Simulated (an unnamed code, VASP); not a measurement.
# Al2O3: VASP beside the unnamed code

```xyz
5
Lattice="2.6428 0.0000 0.0000 -1.3214 2.2887 0.0000 0.0000 0.0000 11.1214" Properties=species:S:1:pos:R:3 pbc="T T T"
Al    0.0000    0.0000    1.6681
Al    0.0000    0.0000    9.4532
O     0.0000    1.5258    2.4725
O     1.3214    0.7629    0.0000
O     0.0000    1.5258    8.6489
```

Alike in both runs: task single point; functional r2SCAN; k mesh 12 × 12 × 4; occupations gaussian, width 0.05 eV; no spin polarisation.

|  | VASP | unnamed code |
| --- | --- | --- |
| version | VASP 6.6.1 | unnamed code |
| potentials or method | VASP PAW PBE potentials, release 64 (Al, O) | scalar-relativistic, plane waves, PAW |
| plane-wave cutoff (eV) | 520 | 500 |
| valence electrons in the cell | 24 | 24 |

|  | VASP | unnamed code | unnamed code less VASP |
| --- | --- | --- | --- |
| gap on the k mesh at the Fermi level (eV) | 3.82 | 3.80 | -0.020 |
| least direct gap on the mesh (eV) | 3.82 | 3.80 | -0.020 |
| pressure (GPa) | 12.1 | 11.9 | -0.22 |
| traceless stress, the component that is largest in VASP (GPa) | -48.84 | -48.41 | +0.437 |
| rms of the force components (eV/Å) | 1.216 | 1.215 | -0.0004 |

VASP's potentials were made for PBE, not for r2SCAN. Atom by atom the forces differ by 0.002 eV/Å (rms over components).

How long it took:

- unnamed code: 21 s of wall time on 1 thread of a virtual AMD Turin (Zen 5), started by `dft run input.yaml --threads 1 --pin off --max-ram 2560MiB --backend cpu --events-out ev --progress --plain --runs-dir out`.

Each time is that of a single run on a shared host, so it is rough. A time includes anything else that the run computed. The unnamed code was a development build. These times show the scale of the cost.
